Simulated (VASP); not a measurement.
Input of a VASP 6.6.1 run:

INCAR

```
SYSTEM = AlCo
ALGO = Normal
EDIFF = 1E-6
ENCUT = 690
GGA = PE
GGA_COMPAT = .FALSE.
ISIF = 2
ISMEAR = -1
LASPH = .TRUE.
LCHARG = .FALSE.
LREAL = .FALSE.
LWAVE = .FALSE.
NBANDS = 28
NELM = 120
PREC = Accurate
SIGMA = 0.1
```

The input KPOINTS:

```
k-points
0
G
  10 10 6
  0 0 0
```

File POSCAR:

```
AlCo
1.0
    2.7289467686      0.0000000000      0.0000000000
   -1.3644733843      2.3633372272      0.0000000000
    0.0000000000      0.0000000000      7.5833341311
Co Al
2 2
Direct
    0.0000000000      0.0000000000      0.0000000000
    0.0000000000      0.0000000000      0.5000000000
    0.3333333333      0.6666666667      0.2500000000
    0.6666666667      0.3333333333      0.7500000000
```

Potentials or basis: VASP PAW PBE potentials, release 64 (Co_sv, Al).

The run is started by

```console
$ cat potpaw_PBE.64/Co_sv/POTCAR potpaw_PBE.64/Al/POTCAR > POTCAR
$ mpirun -np 1 vasp_std > vasp.out
```

(1) Estimate the band gap on the k mesh.

(2) Predict the pressure.

## Answers

(1) zero (bands 20 and 21 overlap by 1.28 eV).

(2) -0.4 GPa.

Caveat: the run has no spin polarisation.

Cost: the PBE single point behind this (4 atoms in its input) took 82 s of wall time on one MPI rank of Intel Xeon Platinum 8259CL (Skylake/Cascade Lake). The host was shared with other jobs, which can slow a run.
